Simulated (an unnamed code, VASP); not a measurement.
Al5Cl2 in VASP and in the unnamed code

```
Al Cl
1.0
     5.06485    0.00000    0.00000
     0.00000    5.06485    0.00000
     0.00000    0.00000    5.41246
Al Cl
5 2
Direct
  0.00000 0.50000 0.77242
  0.50000 0.00000 0.77242
  0.00000 0.50000 0.22758
  0.50000 0.00000 0.22758
  0.00000 0.00000 0.50000
  0.50000 0.50000 0.50000
  0.50000 0.50000 0.00000
```

Alike in both runs: task relaxation of cell and atoms; functional PBE; k mesh 4 × 4 × 4; occupations gaussian, width 0.1 eV; no spin polarisation.

```csv
,VASP,unnamed code
version,VASP 6.6.1,unnamed code
potentials or method,"VASP PAW PBE potentials, release 64 (Al, Cl)","scalar-relativistic, plane waves, PAW"
plane-wave cutoff (eV),600,420
valence electrons in the cell,29,29
```

The unnamed code gave:

| Item | Value |
| --- | --- |
| gap on the k mesh at the Fermi level, each at its own relaxed structure (eV) | none |
| relaxed volume (Å³/atom) | 21.29 |
| relaxed length of the cell vector where the two differ most in proportion (Å) | 5.889 |

Q: Which values does VASP return?

A: gap on the k mesh at the Fermi level, each at its own relaxed structure (eV): none; relaxed volume (Å³/atom): 21.29; relaxed length of the cell vector where the two differ most in proportion (Å): 5.885.

A gap of «none» marks a metal or a gap that the smearing closes.

Cost of the runs:

|  | VASP | unnamed code |
| --- | --- | --- |
| wall time | not given | 70 s |
| run on | 1 core | 1 thread |
| processor | AMD EPYC 9R45 (Zen 5) | Intel Xeon at 2.5 GHz (Skylake/Cascade Lake) |
| launch command | `mpirun -np 1 vasp_std > vasp.out` | `dft run input.yaml --threads 1 --pin off --max-ram 2560MiB --backend cpu --events-out ev --progress --plain --runs-dir out` |

Each run was timed once on a shared host, so it is rough. The unnamed code's time covers its whole relaxation, of 7 steps. The unnamed code was a development build. These times show the scale of the cost.
